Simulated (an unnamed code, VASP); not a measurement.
Two plane-wave programs on Si16B

```
Si B
1.0
     0.00000    5.43000    5.43000
     5.43000    0.00000    5.43000
     5.43000    5.43000    0.00000
Si B
16 1
Direct
  0.00000 0.00000 0.00000
  0.12500 0.12500 0.12500
  0.00000 0.00000 0.50000
  0.12500 0.12500 0.62500
  0.00000 0.50000 0.00000
  0.12500 0.62500 0.12500
  0.00000 0.50000 0.50000
  0.12500 0.62500 0.62500
  0.50000 0.00000 0.00000
  0.62500 0.12500 0.12500
  0.50000 0.00000 0.50000
  0.62500 0.12500 0.62500
  0.50000 0.50000 0.00000
  0.62500 0.62500 0.12500
  0.50000 0.50000 0.50000
  0.62500 0.62500 0.62500
  0.74389 0.76085 0.75605
```

Alike in both runs: task relaxation of the atoms; functional PBEsol; k mesh 2 × 2 × 2; occupations gaussian, width 0.02 eV; collinear spin.

|  | VASP | unnamed code |
| --- | --- | --- |
| version | VASP 6.6.1 | unnamed code |
| potentials or method | VASP PAW PBE potentials, release 64 (Si, B) | scalar-relativistic, plane waves, PAW |
| plane-wave cutoff (eV) | 520 | 420 |
| valence electrons in the cell | 67 | 67 |

```tsv
	VASP	unnamed code	unnamed code less VASP
net moment per atom (μB)	0.00	0.00	0.000
```

VASP's potentials were made for PBE, not for PBEsol, and the unnamed code warns of the same on its side. The unnamed code's warnings: filled band counts differ across k points, seeded moment not kept.

The k mesh is coarse, so the values compare programs but aren't converged.

How long it took:

|  | VASP | unnamed code |
| --- | --- | --- |
| wall time | not given | 120 s |
| run on | 4 cores (one MPI rank each) | 2 threads |
| processor | Intel Xeon Platinum 8488C (Sapphire Rapids) | Intel Xeon Platinum 8259CL (Skylake/Cascade Lake) |
| launch command | `mpirun -np 4 vasp_std > vasp.out` | `dft run input.yaml --threads 2 --pin off --max-ram 5120MiB --backend cpu --events-out ev --progress --plain --runs-dir out` |

Each time is that of a single run on a shared host, so it is rough. The unnamed code's time covers its whole relaxation, of 10 steps. The unnamed code was a development build.
